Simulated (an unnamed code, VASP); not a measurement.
**Two plane-wave programs on Os2O**

```xyz
6
Lattice="4.3944 0.0000 0.0000 0.0000 4.3944 0.0000 0.0000 0.0000 4.3944" Properties=species:S:1:pos:R:3 pbc="T T T"
Os    1.0986    1.0986    1.0986
Os    1.0986    3.2958    3.2958
Os    3.2958    3.2958    1.0986
Os    3.2958    1.0986    3.2958
O     0.0000    0.0000    0.0000
O     2.1972    2.1972    2.1972
```

Alike in both runs: functional PBE; k mesh 8 × 8 × 8; occupations gaussian, width 0.1 eV; no spin polarisation.

The unnamed code relaxed the structure, and its values are those at the end. VASP's run is a single point on that final structure, the one shown.

```csv
,VASP,unnamed code
version,VASP 6.6.1,unnamed code
potentials or method,"VASP PAW PBE potentials, release 64 (Os_sv_GW, O)","scalar-relativistic, plane waves, PAW"
plane-wave cutoff (eV),700,420
valence electrons in the cell,76,76
```

The unnamed code gave:

* gap on the k mesh at the Fermi level (eV): none
* pressure (GPa): 0.0

Problem. What did VASP give for the same quantities?

Solution. gap on the k mesh at the Fermi level (eV): none; pressure (GPa): 0.4.

A gap of «none» marks a metal or a gap that the smearing closes.

Spin-orbit coupling is off throughout.

Cost of the runs:

|  | unnamed code | VASP |
| --- | --- | --- |
| wall time | 34 s | not given |
| run on | 1 thread | 1 core |
| processor | Arm Neoverse V1 | Intel Xeon Platinum 8488C (Sapphire Rapids) |
| launch command | `dft run input.yaml --threads 1 --pin off --max-ram 2560MiB --backend cpu --events-out ev --progress --plain --runs-dir out` | `mpirun -np 1 vasp_std > vasp.out` |

Each time is that of a single run on a host shared with other jobs, which can slow it. The unnamed code's time covers its whole relaxation, of 4 steps. The unnamed code was a development build. These times show the scale of the cost.
